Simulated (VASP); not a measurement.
# ScAl7N8 (Fmm2) in VASP: notebook

Runs on ScAl7N8. Level: r2SCAN. Tasks: single point.

Everything below comes from runs of VASP 6.6.1. Logs are shortened: lines on timing, memory, paths and dates and some standing lists are left out, and cuts for length are marked.

### 1 The cell of the first run

The structure is orthorhombic, space group Fmm2 (No. 42). The conventional cell has a = 6.699 Å, b = 8.350 Å, c = 11.632 Å, α = 90.00°, β = 90.00°, γ = 90.00°. Within 2.7 Å of Sc (site symmetry mm2) lie 5 N at 2.04 to 2.16 Å. Within 2.5 Å of Al (site symmetry m) lie 5 N at 1.87 to 2.09 Å. Al (site symmetry mm2) has 5 N at 1.89 to 2.02 Å within 2.5 Å. Al (site symmetry 2) has 5 N at 1.92 to 2.09 Å within 2.5 Å. Al (site symmetry m) has 5 N at 1.92 to 2.12 Å within 2.5 Å. N (site symmetry m) has 4 Al at 1.95 to 2.02 Å and 1 Sc at 2.16 Å within 2.6 Å. Within 2.5 Å of N (site symmetry 2) lie 5 Al at 1.92 to 2.09 Å. Within 2.5 Å of N (site symmetry m) lie 4 Al at 1.87 to 2.09 Å and 1 Sc at 2.04 Å.

### 2 Single point, r2SCAN

The input, POSCAR:

```
ScAl7N8
1.0
    3.3497121273      0.0000000000      4.1748931155
    3.3497121273      0.0000000000     -4.1748931155
   -3.3497121273      5.8158294441      0.0000000000
Sc Al N
1 7 8
Direct
    0.1678012666      0.1678012666      0.3356025331
    0.1691337860      0.1691337860      0.8336683567
    0.6653490605      0.6653490605      0.3306981210
    0.6645345707      0.6645345707      0.8336683567
    0.0811079356      0.5811079356      0.1622158712
    0.5811079356      0.0811079356      0.1622158712
    0.0817497315      0.5889644999      0.6707142313
    0.5889644999      0.0817497315      0.6707142313
    0.4257021408      0.9089814650      0.3346836058
    0.9089814650      0.4257021408      0.3346836058
    0.4161128790      0.9161128790      0.8322257579
    0.9161128790      0.4161128790      0.8322257579
    0.3396969704      0.3396969704      0.1558788367
    0.3428827858      0.3428827858      0.6857655716
    0.8161818663      0.8161818663      0.1558788367
    0.8345802275      0.8345802275      0.6691604550
```

The input, INCAR.step1:

```
SYSTEM = ScAl7N8
PREC = Accurate
ENCUT = 520
ISMEAR = 0
SIGMA = 0.1
LREAL = Auto
LASPH = .TRUE.
NELM = 80
NBANDS = 50
GGA = PE
ALGO = Normal
EDIFF = 1E-4
LWAVE = .TRUE.
LCHARG = .FALSE.
```

The input, INCAR.step2:

```
SYSTEM = ScAl7N8
PREC = Accurate
ENCUT = 520
EDIFF = 1E-7
ISMEAR = 0
SIGMA = 0.1
LREAL = Auto
LASPH = .TRUE.
NELM = 80
ALGO = Normal
ISIF = 2
LWAVE = .FALSE.
LCHARG = .FALSE.
METAGGA = R2SCAN
LMIXTAU = .TRUE.
NBANDS = 50
ISTART = 1
```

The input, KPOINTS:

```
regular mesh
0
G
  4 4 4
  0 0 0
```

Potentials or basis: VASP PAW PBE potentials, release 64 (Sc_sv, Al, N).

On the command line:

```console
$ cat potpaw_PBE.64/Sc_sv/POTCAR potpaw_PBE.64/Al/POTCAR potpaw_PBE.64/N/POTCAR > POTCAR
$ cp INCAR.step1 INCAR
$ mpirun -np 1 vasp_std > vasp.out
$ cp INCAR.step2 INCAR
$ mpirun -np 1 vasp_std > vasp.out
```

OUTCAR:

```text
SYSTEM = ScAl7N8
   PREC = Accurate
   ENCUT = 520
   EDIFF = 1E-7
   ISMEAR = 0
   LREAL = Auto
   LASPH = .TRUE.
   NELM = 80
   ISIF = 2
   METAGGA = R2SCAN
   ISTART = 1

 ion  position               nearest neighbor table
   1  0.168  0.168  0.336-  14 2.04  13 2.04  15 2.04  10 2.16   9 2.16   6 2.86   5 2.86   5 2.86
                             6 2.86   8 2.88   7 2.88   4 3.34   2 3.34   3 3.35   3 3.35   2 3.37
   2  0.169  0.169  0.834-  14 1.87  13 1.87  16 1.94  12 2.09  11 2.09   7 2.83   8 2.83   6 2.83
                             5 2.83   8 2.85   7 2.85   4 3.32   3 3.33   1 3.34   1 3.37
   3  0.665  0.665  0.331-  13 1.89  15 1.89  16 1.97  10 2.02   9 2.02   6 2.85   5 2.85   6 2.85
                             5 2.85   8 2.85   7 2.85   4 3.33   2 3.33   1 3.35   1 3.35
   4  0.665  0.665  0.834-  14 1.87  15 1.87  16 1.94  12 2.09  11 2.09   8 2.83   7 2.83   6 2.83
                             5 2.83   8 2.85   7 2.85   2 3.32   3 3.33   1 3.34   1 3.37
   5  0.081  0.581  0.162-  12 1.92   9 1.95  10 1.95  13 2.09  15 2.09   2 2.83   4 2.83   3 2.85
                             3 2.85   1 2.86   1 2.86   8 3.31   7 3.31   6 3.35   6 3.35
   6  0.581  0.081  0.162-  11 1.92  10 1.95   9 1.95  13 2.09  15 2.09   2 2.83   4 2.83   3 2.85
                             3 2.85   1 2.86   1 2.86   7 3.31   8 3.31   5 3.35   5 3.35
   7  0.082  0.589  0.671-  12 1.92  11 1.92  10 1.95  16 2.06  14 2.12   2 2.83   4 2.83   4 2.85
                             2 2.85   3 2.85   1 2.88   6 3.31   5 3.31   8 3.35   8 3.35
   8  0.589  0.082  0.671-  11 1.92  12 1.92   9 1.95  16 2.06  14 2.12   2 2.83   4 2.83   4 2.85
                             2 2.85   3 2.85   1 2.88   5 3.31   6 3.31   7 3.35   7 3.35
   9  0.426  0.909  0.335-   5 1.95   6 1.95   8 1.95   3 2.02   1 2.16
  10  0.909  0.426  0.335-   6 1.95   5 1.95   7 1.95   3 2.02   1 2.16
  11  0.416  0.916  0.832-   6 1.92   8 1.92   7 1.92   2 2.09   4 2.09
  12  0.916  0.416  0.832-   5 1.92   7 1.92   8 1.92   2 2.09   4 2.09
  13  0.340  0.340  0.156-   2 1.87   3 1.89   1 2.04   5 2.09   6 2.09
  14  0.343  0.343  0.686-   2 1.87   4 1.87   1 2.04   7 2.12   8 2.12
  15  0.816  0.816  0.156-   4 1.87   3 1.89   1 2.04   5 2.09   6 2.09
  16  0.835  0.835  0.669-   2 1.94   4 1.94   3 1.97   7 2.06   8 2.06

  LATTYP: Found a face centered orthorhombic cell.
 ALAT       =     6.6994242546
 B/A-ratio  =     1.2463438519
 C/A-ratio  =     1.7362176877

  Lattice vectors:

 A1 = (   0.0000000000,   5.8158294441,  -4.1748931155)
 A2 = (   3.3497121273,   5.8158294441,   0.0000000000)
 A3 = (   3.3497121273,   0.0000000000,  -4.1748931155)

Analysis of symmetry for initial positions (statically):
=====================================================================
 Subroutine PRICEL returns:
 Original cell was already a primitive cell.

 Routine SETGRP: Setting up the symmetry group for a
 face centered orthorhombic supercell.

 Subroutine GETGRP returns: Found  4 space group operations
 (whereof  4 operations were pure point group operations)
 out of a pool of  8 trial point group operations.

The static configuration has the point symmetry C_2v.

Analysis of symmetry for dynamics (positions and initial velocities):
=====================================================================
 Subroutine PRICEL returns:
 Original cell was already a primitive cell.

 Routine SETGRP: Setting up the symmetry group for a
 face centered orthorhombic supercell.

 Subroutine GETGRP returns: Found  4 space group operations
 (whereof  4 operations were pure point group operations)
 out of a pool of  8 trial point group operations.

The dynamic configuration has the point symmetry C_2v.

 Subroutine INISYM returns: Found  4 space group operations
 (whereof  4 operations are pure point group operations),
 and found     1 'primitive' translations

----------------------------------------------------------------------------------------

                                     Primitive cell

  volume of cell :     162.6651

  direct lattice vectors                    reciprocal lattice vectors
     3.349712127  0.000000000  4.174893115     0.149266558  0.085972260  0.119763545
     3.349712127  0.000000000 -4.174893115     0.149266558  0.085972260 -0.119763545
    -3.349712127  5.815829444  0.000000000     0.000000000  0.171944520  0.000000000

  length of vectors
     5.352597861  5.352597861  6.711515735     0.209797621  0.209797621  0.171944520

  position of ions in fractional coordinates (direct lattice)
     0.167801267  0.167801267  0.335602533
     0.169133786  0.169133786  0.833668357
     0.665349060  0.665349060  0.330698121
     0.664534571  0.664534571  0.833668357
     0.081107936  0.581107936  0.162215871
     0.581107936  0.081107936  0.162215871
[... 8 lines left out ...]
     0.816181866  0.816181866  0.155878837
     0.834580227  0.834580227  0.669160455

  ion indices of the primitive-cell ions
   primitive index   ion index
                 1           1
                 2           2
                 3           3
                 4           4
                 5           5
                 6           6
[... 8 lines left out ...]
                15          15
                16          16

----------------------------------------------------------------------------------------

 KPOINTS: regular mesh

Automatic generation of k-mesh.
 Grid dimensions read from file:
 generate k-points for:    4    4    4

 Generating k-lattice:

  Cartesian coordinates                     Fractional coordinates (reciprocal lattice)
     0.037316640  0.021493065  0.029940886     0.250000000  0.000000000  0.000000000
     0.037316640  0.021493065 -0.029940886     0.000000000  0.250000000  0.000000000
     0.000000000  0.042986130  0.000000000     0.000000000  0.000000000  0.250000000

  Length of vectors
     0.052449405  0.052449405  0.042986130

  Shift w.r.t. Gamma in fractional coordinates (k-lattice)
     0.000000000  0.000000000  0.000000000

 Subroutine IBZKPT returns following result:
 ===========================================

 Found     18 irreducible k-points:

 Following reciprocal coordinates:
            Coordinates               Weight
  0.000000  0.000000  0.000000      1.000000
  0.250000 -0.000000  0.000000      8.000000
  0.500000 -0.000000  0.000000      4.000000
  0.250000  0.250000  0.000000      4.000000
  0.500000  0.250000  0.000000      8.000000
 -0.250000  0.250000  0.000000      2.000000
[... 10 lines left out ...]
 -0.250000  0.250000  0.500000      2.000000
  0.500000  0.500000  0.500000      1.000000
   k-points           NKPTS =     18   k-points in BZ     NKDIM =     18   number of bands    NBANDS=     50
   number of dos      NEDOS =    301   number of ions     NIONS =     16
   total plane-waves  NPLWV =  80000
   dimension x,y,z NGX =    40 NGY =   40 NGZ =   50
   dimension x,y,z NGXF=    80 NGYF=   80 NGZF=  100
   ions per type =               1   7   8
   NGX,Y,Z   is equivalent  to a cutoff of  12.42, 12.42, 12.39 a.u.
   NGXF,Y,Z  is equivalent  to a cutoff of  24.85, 24.85, 24.77 a.u.
 SYSTEM =  ScAl7N8
   PREC   = accura    normal or accurate (medium, high low for compatibility)
   ISTART =      1    job   : 0-new  1-cont  2-samecut
   ICHARG =      0    charge: 1-file 2-atom 10-const
   ISPIN  =      1    spin polarized calculation?
   LNONCOLLINEAR =      F non collinear calculations
   LSORBIT =      F    spin-orbit coupling
   LASPH  =      T    aspherical Exc in radial PAW
   ENCUT  =  520.0 eV  38.22 Ry    6.18 a.u.   9.95  9.95 12.48*2*pi/ulx,y,z
   NELM   =     80;   NELMIN=  2; NELMDL=  0     # of ELM steps
   EDIFF  = 0.1E-06   stopping-criterion for ELM
   LREAL  =      T    real-space projection
   EDIFFG = 0.1E-05   stopping-criterion for IOM
   NSW    =      0    number of steps for IOM
   IBRION =     -1    ionic relax: 0-MD 1-quasi-New 2-CG
   NFREE  =      0    steps in history (QN), initial steepest desc. (CG)
   ISIF   =      2    stress and relaxation
   ISYM   =      2    0-nonsym 1-usesym 2-fastsym
   POTIM  = 0.5000    time-step for ionic-motion
   TEBEG  =    0.0;   TEEND  =   0.0 temperature during run
   PSTRESS=    0.0 pullay stress
   NELECT =      72.0000    total number of electrons
   NUPDOWN=      -1.0000    fix difference up-down
   EMIN   =  10.00;   EMAX   =-10.00  energy-range for DOS
   EFERMI =   0.00;   METHOD = LEGACY
   ISMEAR =     0;   SIGMA  =   0.10  broadening in eV -4-tet -1-fermi 0-gaus
   EFERMI_NEDOS =   21; number of points for ismear=-14 and -15
   IALGO  =     38    algorithm
   IMIX   =      4    mixing-type and parameters
     AMIX     =   0.40;   BMIX     =  1.00
     AMIX_MAG =   1.60;   BMIX_MAG =  1.00
  volume/ion in A,a.u.               =      10.17        68.61
  Fermi-wavevector in a.u.,A,eV,Ry     =   1.247635  2.357688 21.178729  1.556593
  Thomas-Fermi vector in A             =   2.381758
   LORBIT       =      0    0 simple, 1 ext, 2 COOP (PROOUT), +10 PAW based schemes
   METAGGA = R2SCAN    functional components
   LHFCALC =     F    Hartree Fock is set to
   AEXX    =    0.0000 exact exchange contribution
   IVDW    =     0    specifies the selected vdW correction
   LEPSILON=     F    determine dielectric tensor
   LRPA    =     F    only Hartree local field effects (RPA)
 non-spin polarized calculation
 Gauss-broadening in eV      SIGMA  =   0.10
  energy-cutoff  :      520.00
  volume of cell :      162.67
 maximum number of plane-waves:      4424
   NGX = 19   NGY = 19   NGZ = 25

 number of electron      71.9999997 magnetization

 Free energy of the ion-electron system (eV)
  ---------------------------------------------------
  ext. energy  EPLUGINS =         0.00000000
  ---------------------------------------------------
  free energy    TOTEN  =      -156.88923440 eV

  energy without entropy =     -156.88923440  energy(sigma->0) =     -156.88923440

 E-fermi :   7.8247     XC(G=0): -11.7739

 val. band max:        7.3541982008   @ k =   0.0000   0.0000   0.0000
 cond. band min:      10.9999224286   @ k =   0.0000   0.0000   0.0000
 fundamental gap:      3.6457242279
 Fermi energy:         7.8246964536

 k-point     1 :       0.0000    0.0000    0.0000
  band No.  band energies     occupation
      1     -42.2188      2.00000
      2     -20.1304      2.00000
      3     -20.1210      2.00000
      4     -20.1047      2.00000
      5      -9.9820      2.00000
      6      -8.2148      2.00000
[... 40 lines left out ...]
     47      15.1962      0.00000
     48      15.6059      0.00000

 k-point     2 :       0.2500   -0.0000    0.0000
  band No.  band energies     occupation
      1     -42.2188      2.00000
      2     -20.1314      2.00000
      3     -20.1210      2.00000
      4     -20.1059      2.00000
      5      -9.7125      2.00000
      6      -8.2235      2.00000
[... 40 lines left out ...]
     47      14.9538      0.00000
     48      15.4781      0.00000

 k-point     3 :       0.5000   -0.0000    0.0000
  band No.  band energies     occupation
      1     -42.2188      2.00000
      2     -20.1325      2.00000
      3     -20.1209      2.00000
      4     -20.1070      2.00000
      5      -9.0695      2.00000
      6      -8.8953      2.00000
[... 754 lines left out ...]
     47      15.2729      0.00000
     48      15.6811      0.00000

 k-point    18 :       0.5000    0.5000    0.5000
  band No.  band energies     occupation
      1     -42.2187      2.00000
      2     -20.1331      2.00000
      3     -20.1209      2.00000
      4     -20.1099      2.00000
      5      -8.4920      2.00000
      6      -8.3334      2.00000
[... 40 lines left out ...]
     47      15.3791      0.00000
     48      15.7274      0.00000
 [bands above 48 left out]

------------------------ aborting loop because EDIFF is reached ----------------------------------------

  FORCE on cell =-STRESS in cart. coord.  units (eV):
  Direction    XX          YY          ZZ          XY          YZ          ZX
  --------------------------------------------------------------------------------------
  -------------------------------------------------------------------------------------
  Total        0.0196288     -0.0238560     -0.2155034      0.0000000      0.0000000      0.0000000
  in kB        0.1933352     -0.2349703     -2.1226103      0.0000000      0.0000000      0.0000000
  external PRESSURE =      -0.7214151 kB  Pullay stress =       0.0000000 kB

 VOLUME and BASIS-vectors are now :
 -----------------------------------------------------------------------------
  energy-cutoff  :      520.00
  volume of cell :      162.67
      direct lattice vectors                 reciprocal lattice vectors
     3.349712127  0.000000000  4.174893115     0.149266558  0.085972260  0.119763545
     3.349712127  0.000000000 -4.174893115     0.149266558  0.085972260 -0.119763545
    -3.349712127  5.815829444  0.000000000     0.000000000  0.171944520  0.000000000

 POSITION                                       TOTAL-FORCE (eV/Angst)
 -----------------------------------------------------------------------------------
      0.00000      1.95181      0.00000         0.000000      0.011009      0.000000
     -1.65945      4.84847      0.00000        -0.013157      0.008101      0.000000
      3.34971      1.92328      0.00000        -0.000000      0.015562      0.000000
      1.65945      4.84847      0.00000         0.013157      0.008101      0.000000
      1.67486      0.94342     -2.08745         0.000000     -0.000571      0.000000
      1.67486      0.94342      2.08745         0.000000     -0.000571     -0.000000
[... 8 lines left out ...]
      4.94580      0.90656      0.00000        -0.075652     -0.048527      0.000000
      3.34971      3.89172      0.00000         0.000000      0.002913      0.000000
 -----------------------------------------------------------------------------------
    total drift:                                0.000701      0.028665     -0.000000

  FREE ENERGIE OF THE ION-ELECTRON SYSTEM (eV)
  ---------------------------------------------------
  free  energy   TOTEN  =      -156.8892343970 eV

  energy  without entropy=     -156.8892343970  energy(sigma->0) =     -156.88923440
```

Run time: 7.5 min. Hardware: 1 thread of Intel Xeon 6975P-C (Granite Rapids), shared host; peak memory 0.36 GiB.

Results:

* Free energy: -156.8892 eV
* Pressure: -0.1 GPa
* Largest force: 0.090 eV/Å
* Band gap on the k mesh: 3.65 eV

Forces in eV/Å, atoms in the order of the input:
```
Sc   0.000  0.011  0.000
Al  -0.013  0.008  0.000
Al   0.000  0.016  0.000
Al   0.013  0.008  0.000
Al   0.000 -0.001  0.000
Al   0.000 -0.001  0.000
Al   0.000 -0.005 -0.008
Al   0.000 -0.005  0.008
N    0.000  0.012  0.050
N    0.000  0.012 -0.050
N    0.000 -0.008  0.000
N    0.000 -0.008  0.000
N    0.076 -0.049  0.000
N    0.000  0.054  0.000
N   -0.076 -0.049  0.000
N    0.000  0.003  0.000
```

Levels at points of the mesh, in eV from the valence-band top:
| k point | band 33 | band 34 | band 35 | band 36 | band 37 | band 38 | band 39 | band 40 |
| --- | --- | --- | --- | --- | --- | --- | --- | --- |
| (0.00, 0.00, 0.00) | -1.65 | -1.61 | -1.17 | 0.00 | 3.65 | 4.08 | 4.30 | 4.55 |
| (0.50, 0.00, 0.00) | -1.61 | -1.17 | -1.06 | -0.94 | 4.09 | 4.38 | 4.61 | 4.89 |
| (0.50, 0.50, 0.00) | -1.92 | -1.70 | -1.43 | -1.17 | 3.97 | 4.30 | 4.31 | 4.62 |
| (0.00, 0.00, 0.50) | -1.09 | -1.09 | -1.05 | -0.95 | 4.38 | 4.54 | 4.84 | 4.87 |
| (0.50, 0.50, 0.50) | -1.99 | -1.88 | -1.63 | -1.52 | 3.91 | 4.17 | 4.19 | 4.78 |

Caveat: the PAW data sets were made with another functional, which shifts forces and pressure a little.

[end of part 1 of 2]
